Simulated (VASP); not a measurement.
# AlSi10O24 (a cell with a defect) in VASP: single point with PBE

Aim: the single point of AlSi10O24 (a cell with a defect) with PBE.

Program: VASP 6.6.1. These are calculated values, not measurements. Logs are shortened: lines on timing, memory, paths and dates and some standing lists are left out, and cuts for length are marked.

## Step 1: The cell of the first run

The cell holds a defect, 35 atoms: a = 7.361 Å, b = 7.361 Å, c = 9.926 Å, α = 70.30°, β = 70.30°, γ = 71.45°.

## Step 2: Single point, PBE, collinear spin

The input, INCAR:

```
SYSTEM = AlSi10O24
PREC = Accurate ; ENCUT = 520
EDIFF = 1E-6 ; ISMEAR = 0
SIGMA = 0.02 ; LREAL = Auto
LASPH = .True. ; NELM = 150
ALGO = Normal ; ISIF = 2
LWAVE = .False. ; LCHARG = .True.
ISPIN = 2 ; MAGMOM = 1 0 0 0 0 0 0 0 0 0 0 0 0 0 0 0 0 0 0 0 0 0 0 0 0 0 0 0 0 0 0 0 0 0 0
LORBIT = 11 ; GGA = PE
LELF = .True. ; LVHAR = .True.
NBANDS = 120
```

The input, KPOINTS:

```
regular mesh
0
Gamma
  2 2 1
  0 0 0
```

The input, POSCAR:

```
AlSi10O24
1.0
   -2.4814000000      4.2979110000      5.4360000000
    4.9628000000      0.0000000000      5.4360000000
    4.9628000000      8.5958220000      0.0000000000
Al Si O
1 10 24
Direct
    0.1260253207      0.5769815935      0.9673269324
    0.3983159160      0.9290129400      0.0199082419
   -0.0053146316     -0.0021473067      0.2576904610
    0.0593016454      0.5725019680      0.4869604442
    0.4039904343      0.9356666908      0.5140622881
    0.0037499844      0.0069470548      0.7425776229
    0.6062259376      0.0569181763      0.1741960309
    0.8914630488      0.4202201278      0.3086759690
    0.4839136618      0.5012854930      0.5017526664
    0.5934692508      0.0747969502      0.6857111667
    0.9432877679      0.4116367703      0.8183324834
    0.3838926837      0.6155355850      0.9522342765
    0.1924732151      0.0284669073      0.1205861033
    1.0074431853      0.5267143360      0.1499916965
    0.5508234140      0.3001648654      0.1050327581
    0.9181314529      0.1844191413      0.3286560799
    0.5816940008      0.9324283166      0.0732420691
    0.2927035014      0.4685238925      0.4744927446
    0.1803202770      0.0385442717      0.5900446763
    0.9426332549      0.5744394274      0.6588371252
    0.5550628125      0.3145788853      0.6324413375
    0.9405636925      0.1994229655      0.8076953194
    0.5651647118      0.9858571139      0.5669206777
    0.8316847513      0.9776340295      0.1897526761
    0.6526771967      0.5200620476      0.3450236054
    0.4448659913      0.0161307914      0.3345248386
    0.0431482208      0.7988752426      0.3856486400
    0.4302129996      0.6965532940      0.5620331639
   -0.0316869659      0.4402815494      0.4377417497
    0.8153428546      0.9843345052      0.7044521726
    0.7408050570      0.4884845198      0.9455917264
    0.4310297923      0.0141172336      0.8443013921
    0.0699998423      0.8161222466      0.8666819497
    0.3514205289      0.6936366049      0.0655294921
    0.1220039934      0.4084040698      0.8803286221
```

Potentials or basis: VASP PAW PBE potentials, release 64 (Al, Si, O).

Launch:

```console
> cat potpaw_PBE.64/Al/POTCAR potpaw_PBE.64/Si/POTCAR potpaw_PBE.64/O/POTCAR > POTCAR
> mpirun -np 1 vasp_std > vasp.out
```

OUTCAR:

```text
SYSTEM = AlSi10O24
   PREC = Accurate
   ENCUT = 520
   EDIFF = 1E-6
   ISMEAR = 0
   LREAL = Auto
   LASPH = .True.
   NELM = 150
   ISIF = 2
   ISPIN = 2
   LORBIT = 11
   GGA = PE

 ion  position               nearest neighbor table
   1  0.126  0.577  0.967-  14 1.69  33 1.70  35 1.75  12 1.96  34 2.65  11 3.01   8 3.24   6 3.25

   2  0.398  0.929  0.020-  32 1.60  13 1.61  17 1.62  34 1.75   7 3.01  10 3.10   3 3.13
   3  0.995  0.998  0.258-  16 1.61  27 1.61  24 1.63  13 1.64   7 3.10   2 3.13   8 3.13
   4  0.059  0.573  0.487-  29 1.61  27 1.62  18 1.62  20 1.63  11 3.01   9 3.05   8 3.10
   5  0.404  0.936  0.514-  19 1.61  28 1.63  23 1.63  26 1.63   6 3.07  10 3.10   9 3.10   7 3.13
[... 5 lines left out ...]
   9  0.484  0.501  0.502-  18 1.62  28 1.62  25 1.63  21 1.63   8 2.96   4 3.05  10 3.06   5 3.10

  10  0.593  0.075  0.686-  30 1.60  21 1.62  23 1.62  32 1.64   9 3.06   5 3.10   2 3.10   6 3.11

  11  0.943  0.412  0.818-  22 1.61  35 1.62  20 1.63  31 1.68   4 3.01   1 3.01
  12  0.384  0.616  0.952-  34 1.35   1 1.96
  13  0.192  0.028  0.121-   2 1.61   3 1.64
  14  0.007  0.527  0.150-   8 1.58   1 1.69
  15  0.551  0.300  0.105-   7 1.65
  16  0.918  0.184  0.329-   3 1.61   8 1.63
  17  0.582  0.932  0.073-   2 1.62   7 1.65
  18  0.293  0.469  0.474-   9 1.62   4 1.62
  19  0.180  0.039  0.590-   5 1.61   6 1.63
  20  0.943  0.574  0.659-  11 1.63   4 1.63
  21  0.555  0.315  0.632-  10 1.62   9 1.63
  22  0.941  0.199  0.808-  11 1.61   6 1.62
  23  0.565  0.986  0.567-  10 1.62   5 1.63
  24  0.832  0.978  0.190-   7 1.62   3 1.63
  25  0.653  0.520  0.345-   9 1.63   8 1.64
  26  0.445  0.016  0.335-   5 1.63   7 1.63
  27  0.043  0.799  0.386-   3 1.61   4 1.62
  28  0.430  0.697  0.562-   9 1.62   5 1.63
  29  0.968  0.440  0.438-   4 1.61   8 1.63
  30  0.815  0.984  0.704-  10 1.60   6 1.62
  31  0.741  0.488  0.946-  11 1.68
  32  0.431  0.014  0.844-   2 1.60  10 1.64
  33  0.070  0.816  0.867-   6 1.59   1 1.70
  34  0.351  0.694  0.066-  12 1.35   2 1.75   1 2.65
  35  0.122  0.408  0.880-  11 1.62   1 1.75

  LATTYP: Found a base centered monoclinic cell.
 ALAT       =    11.9511409047
 B/A-ratio  =     0.7192469639
 C/A-ratio  =     0.8305148686
 COS(beta)  =    -0.4152574343

  Lattice vectors:

 A1 = (   2.4814000000,  -4.2979110000,  -5.4360000000)
 A2 = (  -4.9628000000,   0.0000000000,  -5.4360000000)
 A3 = (   4.9628000000,   8.5958220000,   0.0000000000)

Analysis of symmetry for initial positions (statically):
=====================================================================
 Subroutine PRICEL returns:
 Original cell was already a primitive cell.

 Routine SETGRP: Setting up the symmetry group for a
 base centered monoclinic supercell.

 Subroutine GETGRP returns: Found  1 space group operations
 (whereof  1 operations were pure point group operations)
 out of a pool of  4 trial point group operations.

The static configuration has the point symmetry C_1 .

Analysis of symmetry for dynamics (positions and initial velocities):
=====================================================================
 Subroutine PRICEL returns:
 Original cell was already a primitive cell.

 Routine SETGRP: Setting up the symmetry group for a
 base centered monoclinic supercell.

 Subroutine GETGRP returns: Found  1 space group operations
 (whereof  1 operations were pure point group operations)
 out of a pool of  4 trial point group operations.

The dynamic configuration has the point symmetry C_1 .

Analysis of structural, dynamic, and magnetic symmetry:
=====================================================================
 Subroutine PRICEL returns:
 Original cell was already a primitive cell.

 Routine SETGRP: Setting up the symmetry group for a
 base centered monoclinic supercell.

 Subroutine GETGRP returns: Found  1 space group operations
 (whereof  1 operations were pure point group operations)
 out of a pool of  4 trial point group operations.

The overall configuration has the point symmetry C_1 .

 Subroutine INISYM returns: Found  1 space group operations
 (whereof  1 operations are pure point group operations),
 and found     1 'primitive' translations

----------------------------------------------------------------------------------------

                                     Primitive cell

  volume of cell :     463.7924

  direct lattice vectors                    reciprocal lattice vectors
[... 142 lines left out ...]
   PREC   = accura    normal or accurate (medium, high low for compatibility)
   ISTART =      0    job   : 0-new  1-cont  2-samecut
   ICHARG =      2    charge: 1-file 2-atom 10-const
   ISPIN  =      2    spin polarized calculation?
   LNONCOLLINEAR =      F non collinear calculations
   LSORBIT =      F    spin-orbit coupling
   LASPH  =      T    aspherical Exc in radial PAW
   ENCUT  =  520.0 eV  38.22 Ry    6.18 a.u.  13.69 13.69 18.46*2*pi/ulx,y,z
   NELM   =    150;   NELMIN=  2; NELMDL= -5     # of ELM steps
   EDIFF  = 0.1E-05   stopping-criterion for ELM
   LREAL  =      T    real-space projection
   EDIFFG = 0.1E-04   stopping-criterion for IOM
   NSW    =      0    number of steps for IOM
   IBRION =     -1    ionic relax: 0-MD 1-quasi-New 2-CG
   NFREE  =      0    steps in history (QN), initial steepest desc. (CG)
   ISIF   =      2    stress and relaxation
   ISYM   =      2    0-nonsym 1-usesym 2-fastsym
   POTIM  = 0.5000    time-step for ionic-motion
   TEBEG  =    0.0;   TEEND  =   0.0 temperature during run
   PSTRESS=    0.0 pullay stress
   NELECT =     187.0000    total number of electrons
   NUPDOWN=      -1.0000    fix difference up-down
   EMIN   =  10.00;   EMAX   =-10.00  energy-range for DOS
   EFERMI =   0.00;   METHOD = LEGACY
   ISMEAR =     0;   SIGMA  =   0.02  broadening in eV -4-tet -1-fermi 0-gaus
   EFERMI_NEDOS =   21; number of points for ismear=-14 and -15
   IALGO  =     38    algorithm
   IMIX   =      4    mixing-type and parameters
     AMIX     =   0.40;   BMIX     =  1.00
     AMIX_MAG =   1.60;   BMIX_MAG =  1.00
  volume/ion in A,a.u.               =      13.25        89.42
  Fermi-wavevector in a.u.,A,eV,Ry     =   1.209430  2.285492 19.901534  1.462722
  Thomas-Fermi vector in A             =   2.345008
   LORBIT       =     11    0 simple, 1 ext, 2 COOP (PROOUT), +10 PAW based schemes
   GGA     = PE    functional components
   LHFCALC =     F    Hartree Fock is set to
   AEXX    =    0.0000 exact exchange contribution
   IVDW    =     0    specifies the selected vdW correction
   LEPSILON=     F    determine dielectric tensor
   LRPA    =     F    only Hartree local field effects (RPA)
 spin polarized calculation
 Gauss-broadening in eV      SIGMA  =   0.02
  energy-cutoff  :      520.00
  volume of cell :      463.79
 maximum number of plane-waves:     12511
 NGX is ok and might be reduce to    56
   NGX = 27   NGY = 27   NGZ = 37

 number of electron     187.0000002 magnetization       0.9999797

 Free energy of the ion-electron system (eV)
  ---------------------------------------------------
  ext. energy  EPLUGINS =         0.00000000
  ---------------------------------------------------
  free energy    TOTEN  =      -261.85297133 eV

  energy without entropy =     -261.85297133  energy(sigma->0) =     -261.85297133

 E-fermi :   1.1516     XC(G=0):  -8.9273

 val. band max:        0.9686950184   @ k =   0.0000   0.5000   0.0000
 cond. band min:       1.3636894801   @ k =   0.0000   0.5000   0.0000
 fundamental gap:      0.3949944618
 Fermi energy:         1.1516413005

 spin component 1

 k-point     1 :       0.0000    0.0000    0.0000
  band No.  band energies     occupation
      1     -22.1763      1.00000
      2     -18.7679      1.00000
      3     -18.3522      1.00000
      4     -18.2732      1.00000
      5     -17.9867      1.00000
      6     -17.9542      1.00000
[... 421 lines left out ...]
    104       9.5875      0.00000
    105       9.6343      0.00000
 Fermi energy:         1.1516413005

 spin component 2

 k-point     1 :       0.0000    0.0000    0.0000
  band No.  band energies     occupation
      1     -22.6766      1.00000
      2     -18.7617      1.00000
      3     -18.3551      1.00000
      4     -18.2649      1.00000
      5     -17.9347      1.00000
      6     -17.9003      1.00000
[... 421 lines left out ...]
    104       9.6048      0.00000
    105       9.6473      0.00000
 [bands above 105 left out]

------------------------ aborting loop because EDIFF is reached ----------------------------------------

  FORCE on cell =-STRESS in cart. coord.  units (eV):
  Direction    XX          YY          ZZ          XY          YZ          ZX
  --------------------------------------------------------------------------------------
  -------------------------------------------------------------------------------------
  Total        7.5915663      7.5789712      3.8629596     -3.4236806     -0.2299393      0.5852132
  in kB       26.2251717     26.1816619     13.3446479    -11.8271524     -0.7943286      2.0216271
  external PRESSURE =      21.9171605 kB  Pullay stress =       0.0000000 kB

 VOLUME and BASIS-vectors are now :
 -----------------------------------------------------------------------------
  energy-cutoff  :      520.00
  volume of cell :      463.79
      direct lattice vectors                 reciprocal lattice vectors
    -2.481400000  4.297911000  5.436000000    -0.100749577  0.058167794  0.091979397
     4.962800000  0.000000000  5.436000000     0.100749577 -0.058167794  0.091979397
     4.962800000  8.595822000  0.000000000     0.050374788  0.087251690 -0.045989698

 POSITION                                       TOTAL-FORCE (eV/Angst)
 -----------------------------------------------------------------------------------
      7.35138      8.85662      3.82155         0.006054      0.079269     -0.056939
      3.72092      1.88305      7.21536         0.036337      0.067918      0.162362
      3.76280      6.49013     10.83144         0.030205     -0.042767     -0.065192
      5.11075      4.44070      3.43448        -0.016500     -0.036204      0.016660
      6.19225      6.15510      7.28238        -0.054183     -0.085110      0.052733
      3.71044      6.39918      0.05815         0.033218     -0.105921      0.052983
[... 27 lines left out ...]
      2.89557      2.07365      5.68093         0.184530      0.139513     -0.034547
      6.09298      8.09151      2.88330         0.020540      0.046081      0.013690
 -----------------------------------------------------------------------------------
    total drift:                               -0.004889     -0.022169      0.015089

  FREE ENERGIE OF THE ION-ELECTRON SYSTEM (eV)
  ---------------------------------------------------
  free  energy   TOTEN  =      -261.8529713336 eV

  energy  without entropy=     -261.8529713336  energy(sigma->0) =     -261.85297133

 total charge

# of ion       s       p       d       tot
------------------------------------------
    1        0.340   0.440   0.000   0.780
    2        0.648   0.970   0.000   1.618
    3        0.635   0.982   0.000   1.617
    4        0.642   0.990   0.000   1.632
    5        0.640   0.985   0.000   1.625
    6        0.642   0.997   0.000   1.639
[... 27 lines left out ...]
   34        1.582   3.399   0.000   4.981
   35        1.559   3.593   0.000   5.152
--------------------------------------------------
tot         44.163  97.167   0.000 141.331

 magnetization (x)

# of ion       s       p       d       tot
------------------------------------------
    1        0.001   0.002   0.000   0.002
    2        0.000  -0.001   0.000  -0.000
    3        0.000   0.000   0.000   0.000
    4        0.000   0.001   0.000   0.001
    5        0.000   0.001   0.000   0.001
    6       -0.000  -0.000   0.000  -0.001
[... 27 lines left out ...]
   34       -0.004  -0.232   0.000  -0.236
   35        0.001   0.122   0.000   0.124
--------------------------------------------------
tot          0.017   0.787   0.000   0.804
```

Run time: 29 min. Hardware: 1 thread of Oxide Virtual Turin-like, shared host; peak memory 0.86 GiB.

Results:

```
Free energy                                           : -261.8530 eV
Pressure                                              : 2.2 GPa
Largest force                                         : 0.373 eV/Å
Band gap on the k mesh                                : 0.40 eV
Net moment                                            : 1.00 μB per cell
Site moments                                          : Al +0.00; Si -0.00, +0.00, -0.01 (each value once); O -0.42, -0.02, +0.00, +0.57, -0.00, +0.01, +0.02, +0.03, +0.78, -0.06, -0.24, +0.12 (each value once) μB
Valence electrons inside the program's atomic spheres : Al 0.78; Si 1.62, 1.63, 1.64, 1.65 (each value once); O 4.88, 5.23, 4.90, 5.24, 5.21, 5.22, 5.25, 4.86, 4.98, 5.15 (each value once)
```

Forces on the atoms (eV/Å):
```
Al   0.006  0.079 -0.057
Si   0.036  0.068  0.162
Si   0.030 -0.043 -0.065
Si  -0.017 -0.036  0.017
Si  -0.054 -0.085  0.053
Si   0.033 -0.106  0.053
Si   0.161 -0.048  0.204
Si   0.000  0.025 -0.039
Si   0.008 -0.006  0.004
Si  -0.014 -0.019 -0.021
Si   0.007 -0.062 -0.041
O   -0.004 -0.368  0.056
O   -0.044 -0.007 -0.032
O   -0.035 -0.039  0.034
O   -0.140  0.106 -0.180
O    0.016 -0.002  0.039
O   -0.048 -0.026 -0.081
O    0.017  0.009  0.000
O    0.036  0.031 -0.041
O   -0.002  0.010 -0.006
O   -0.006  0.004 -0.006
O   -0.011 -0.010  0.014
O    0.028  0.019 -0.008
O   -0.067  0.082  0.022
O   -0.004  0.010  0.011
O    0.012  0.052 -0.066
O   -0.020  0.014 -0.015
O   -0.003 -0.003 -0.015
O    0.004 -0.018  0.001
O   -0.003  0.043  0.029
O   -0.044  0.051  0.034
O   -0.019 -0.013 -0.002
O   -0.065  0.102 -0.038
O    0.185  0.140 -0.035
O    0.021  0.046  0.014
```

Levels at points of the mesh, in eV from the valence-band top:
Spin up:
| k point | band 90 | band 91 | band 92 | band 93 | band 94 | band 95 | band 96 | band 97 | band 98 | band 99 |
| --- | --- | --- | --- | --- | --- | --- | --- | --- | --- | --- |
| (0.00, 0.00, 0.00) | -0.62 | -0.57 | -0.49 | -0.39 | -0.31 | 0.76 | 5.31 | 5.76 | 7.51 | 7.80 |
| (0.50, 0.00, 0.00) | -0.60 | -0.58 | -0.42 | -0.42 | -0.27 | 0.76 | 5.76 | 6.49 | 6.58 | 7.45 |
| (0.00, 0.50, 0.00) | -0.62 | -0.57 | -0.41 | -0.33 | -0.28 | 0.77 | 5.62 | 6.46 | 6.74 | 7.63 |
| (0.50, 0.50, 0.00) | -0.60 | -0.53 | -0.48 | -0.35 | -0.27 | 0.77 | 5.68 | 6.92 | 7.32 | 7.34 |
Spin down:
| k point | band 90 | band 91 | band 92 | band 93 | band 94 | band 95 | band 96 | band 97 |
| --- | --- | --- | --- | --- | --- | --- | --- | --- |
| (0.00, 0.00, 0.00) | -0.57 | -0.50 | -0.39 | -0.03 | 0.42 | 1.31 | 5.32 | 5.47 |
| (0.50, 0.00, 0.00) | -0.56 | -0.47 | -0.35 | -0.05 | 0.40 | 1.30 | 5.47 | 6.51 |
| (0.00, 0.50, 0.00) | -0.52 | -0.43 | -0.29 | 0.00 | 0.39 | 1.30 | 5.38 | 6.44 |
| (0.50, 0.50, 0.00) | -0.49 | -0.47 | -0.26 | -0.01 | 0.40 | 1.29 | 5.42 | 6.94 |

Caveat: the k points lie up to 0.70 Å⁻¹ apart; semilocal functionals underestimate gaps, and a narrow one can read as zero.
